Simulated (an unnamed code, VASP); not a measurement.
# SiO2 in VASP and in the unnamed code

The input INCAR:

```
SYSTEM = SiO2
PREC = Accurate
ENCUT = 600
EDIFF = 1E-6
ISMEAR = 0
SIGMA = 0.02
LREAL = .False.
LASPH = .True.
NELM = 120
ALGO = Normal
ISIF = 2
LWAVE = .False.
LCHARG = .False.
GGA = PS
NBANDS = 63
ISYM = 0
GGA_COMPAT = .False.
```

The input KPOINTS:

```
Automatic mesh
0
Gamma
  3 3 3
  0 0 0
```

POSCAR

```
SiO2
1.0
    6.2807022580      3.6261651394      2.3879252936
   -6.2807022580      3.6261651394      2.3879252936
    0.0000000000     -7.2523302787      2.3879252937
Si O
6 12
Direct
    0.2162390480      0.7323002042      0.9474042466
    0.7323002042      0.9474042466      0.2162390480
    0.7837609520      0.2676997958      0.0525957534
    0.2676997958      0.0525957534      0.7837609520
    0.9474042466      0.2162390480      0.7323002042
    0.0525957534      0.7837609520      0.2676997958
    0.5343138622      0.2167818950      0.9647668022
    0.8370561308      0.1592020802      0.1961922290
    0.0352331978      0.4656861378      0.7832181050
    0.4656861378      0.7832181050      0.0352331978
    0.8038077710      0.1629438692      0.8407979198
    0.8407979198      0.8038077710      0.1629438692
    0.1592020802      0.1961922290      0.8370561308
    0.1629438692      0.8407979198      0.8038077710
    0.1961922290      0.8370561308      0.1592020802
    0.7832181050      0.0352331978      0.4656861378
    0.2167818950      0.9647668022      0.5343138622
    0.9647668022      0.5343138622      0.2167818950
```

Input for the unnamed code:

```yaml
crystal:
  lattice:
    - [6.280702258, 3.6261651394, 2.3879252936]
    - [-6.280702258, 3.6261651394, 2.3879252936]
    - [0.0, -7.2523302787, 2.3879252937]
  atoms:
    - { symbol: Si, position: [0.216239048, 0.7323002042, 0.9474042466] }
    - { symbol: Si, position: [0.7323002042, 0.9474042466, 0.216239048] }
    - { symbol: Si, position: [0.783760952, 0.2676997958, 0.0525957534] }
    - { symbol: Si, position: [0.2676997958, 0.0525957534, 0.783760952] }
    - { symbol: Si, position: [0.9474042466, 0.216239048, 0.7323002042] }
    - { symbol: Si, position: [0.0525957534, 0.783760952, 0.2676997958] }
    - { symbol: O, position: [0.5343138622, 0.216781895, 0.9647668022] }
    - { symbol: O, position: [0.8370561308, 0.1592020802, 0.196192229] }
    - { symbol: O, position: [0.0352331978, 0.4656861378, 0.783218105] }
    - { symbol: O, position: [0.4656861378, 0.783218105, 0.0352331978] }
    - { symbol: O, position: [0.803807771, 0.1629438692, 0.8407979198] }
    - { symbol: O, position: [0.8407979198, 0.803807771, 0.1629438692] }
    - { symbol: O, position: [0.1592020802, 0.196192229, 0.8370561308] }
    - { symbol: O, position: [0.1629438692, 0.8407979198, 0.803807771] }
    - { symbol: O, position: [0.196192229, 0.8370561308, 0.1592020802] }
    - { symbol: O, position: [0.783218105, 0.0352331978, 0.4656861378] }
    - { symbol: O, position: [0.216781895, 0.9647668022, 0.5343138622] }
    - { symbol: O, position: [0.9647668022, 0.5343138622, 0.216781895] }
  symmetry: { detect: false }
basis:
  ecutwfc: 420
kpoints:
  mp_grid: { grid: [3, 3, 3], shift: [0.0, 0.0, 0.0] }
hamiltonian:
  xc: pbesol
scf:
  occupations: { method: gaussian, width: 0.02 }
output:
  forces: true
  stress: true
  eigenvalues: true
```

Alike in both runs: task single point; functional PBEsol; k mesh 3 × 3 × 3; occupations gaussian, width 0.02 eV; no spin polarisation.

```csv
,VASP,unnamed code
version,VASP 6.6.1,unnamed code
potentials or method,"VASP PAW PBE potentials, release 64 (Si, O)","scalar-relativistic, plane waves, PAW"
plane-wave cutoff (eV),600,420
valence electrons in the cell,96,96
```

The unnamed code gave:

```
gap on the k mesh at the Fermi level (eV) : 5.74
least direct gap on the mesh (eV)         : 5.83
pressure (GPa)                            : 0.0
rms of the force components (eV/Å)        : 0.001
```

Problem. What did VASP give for the same quantities?

Solution. gap on the k mesh at the Fermi level (eV): 5.74; least direct gap on the mesh (eV): 5.82; pressure (GPa): 0.3; rms of the force components (eV/Å): 0.010.

VASP's potentials were made for PBE, not for PBEsol. Atom by atom the forces differ by 0.010 eV/Å (rms over components). With one functional, cell and mesh, what is left measures potentials, basis and numerics.

Time and hardware:

|  | VASP | unnamed code |
| --- | --- | --- |
| wall time | not given | 8.5 s |
| run on | 1 core | 4 threads |
| processor | virtual AMD Turin | Arm Neoverse V1 |
| launch command | `mpirun -np 1 vasp_std > vasp.out` | `dft run input.yaml --threads 4 --pin off --max-ram 9216MiB --backend cpu --events-out ev --progress --plain --runs-dir out` |

Each run was timed once on a host shared with other jobs, which can slow it. A time includes anything else that the run computed. The unnamed code was a development build. These times show the scale of the cost.
